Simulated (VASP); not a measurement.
**Li3Ti: single point with PBE**

The system is Li3Ti.

```
Li Ti
1.0
     4.15299    0.00000    0.00000
     0.00000    4.15299    0.00000
     0.00000    0.00000    4.15299
Li Ti
3 1
Direct
  0.00000 0.50000 0.50000
  0.50000 0.00000 0.50000
  0.50000 0.50000 0.00000
  0.00000 0.00000 0.00000
```

```json
{
  "Program": "VASP 6.6.1",
  "Task": "single point",
  "Functional": "PBE",
  "Potentials or basis": "VASP PAW PBE potentials, release 64 (Li_sv, Ti_sv)",
  "Cutoff": "520 eV",
  "k mesh": "6 × 6 × 6",
  "Occupations": "gaussian, width 0.1 eV",
  "Spin": "no spin polarisation",
  "Dipole correction": "no",
  "Further INCAR settings": "ALGO = Normal; EDIFF = 1e-07; NBANDS = 18"
}
```

| Property | Result |
| --- | --- |
| Band gap on the k mesh | zero (an odd number of electrons rules out a gap without spin polarisation) |

Levels at points of the mesh, in eV from the Fermi level:
```
           k point  band 7  band 8  band 9  band 10  band 11  band 12  band 13  band 14
(0.00, 0.00, 0.00)  -33.62   -4.15   -0.19    -0.19     0.90     0.90     0.90     2.02
(0.50, 0.00, 0.00)  -33.62   -2.86   -1.85    -0.28     0.15     0.15     0.95     1.17
(0.50, 0.50, 0.00)  -33.62   -1.70   -1.34    -0.29    -0.29     0.38     0.38     1.16
(0.50, 0.50, 0.50)  -33.63   -0.17   -0.17    -0.17     0.22     0.22     0.22     0.31
```

It took 19 s on 1 thread of Intel(R) Xeon(R) Platinum 8259CL CPU @ 2.50GHz (Skylake/Cascade Lake), on a shared host, peak memory 0.18 GiB.
